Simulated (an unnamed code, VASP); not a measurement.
Ti: VASP beside the unnamed code

INCAR

```
PREC = Accurate
ENCUT = 520
EDIFF = 1E-7
ISMEAR = 0
SIGMA = 0.15
LREAL = F
LASPH = T
NELM = 80
ALGO = Fast
ISIF = 2
LWAVE = F
LCHARG = F
GGA = PS
NBANDS = 45
```

The input KPOINTS:

```
regular mesh
0
Gamma
  14 14 5
```

File POSCAR:

```
Ti
1.0
   -3.2820000000      0.0000000000      0.0000000000
    0.0000000000     -3.2820000000      0.0000000000
    0.0000000000      0.0000000000      9.8460000000
Ti
6
Direct
    0.5000000000      0.5000000000      0.1666666667
    0.0000000000      0.0000000000      0.0000000000
    0.5000000000      0.5000000000      0.5000000000
    0.0000000000      0.0000000000      0.3333333333
    0.5000000000      0.5000000000      0.8333333333
    0.0000000000      0.0000000000      0.6666666667
```

Input for the unnamed code:

```yaml
crystal:
  lattice:
    - [-3.282, 0.0, 0.0]
    - [0.0, -3.282, 0.0]
    - [0.0, 0.0, 9.846]
  atoms:
    - { symbol: Ti, position: [0.5, 0.5, 0.1666666667] }
    - { symbol: Ti, position: [0.0, 0.0, 0.0] }
    - { symbol: Ti, position: [0.5, 0.5, 0.5] }
    - { symbol: Ti, position: [0.0, 0.0, 0.3333333333] }
    - { symbol: Ti, position: [0.5, 0.5, 0.8333333333] }
    - { symbol: Ti, position: [0.0, 0.0, 0.6666666667] }
basis:
  ecutwfc: 420
kpoints:
  mp_grid: { grid: [14, 14, 5] }
hamiltonian:
  xc: pbesol
scf:
  occupations: { method: gaussian, width: 0.15 }
output:
  forces: true
  stress: true
  eigenvalues: true
```

Alike in both runs: task single point; functional PBEsol; k mesh 14 × 14 × 5; occupations gaussian, width 0.15 eV; no spin polarisation.

|  | VASP | unnamed code |
| --- | --- | --- |
| version | VASP 6.6.1 | unnamed code |
| potentials or method | VASP PAW PBE potentials, release 64 (Ti_sv) | scalar-relativistic, plane waves, PAW |
| plane-wave cutoff (eV) | 520 | 420 |
| valence electrons in the cell | 72 | 72 |

|  | VASP | unnamed code | unnamed code less VASP |
| --- | --- | --- | --- |
| gap on the k mesh at the Fermi level (eV) | none | none | - |
| pressure (GPa) | -6.8 | -6.7 | +0.19 |

VASP's potentials were made for PBE, not for PBEsol. A gap of «none» marks a metal or a gap that the smearing closes. The functional is the same, so the differences come from potentials, cutoffs and numerics.

Run times:

- unnamed code: 6.9 s of wall time on 2 threads of an Intel Xeon 6975P-C (Granite Rapids), started by `dft run input.yaml --threads 2 --pin off --max-ram 5120MiB --backend cpu --events-out ev --progress --plain --runs-dir out`.

Each time is that of a single run on a host shared with other jobs, which can slow it. A time includes anything else that the run computed. The unnamed code was a development build.
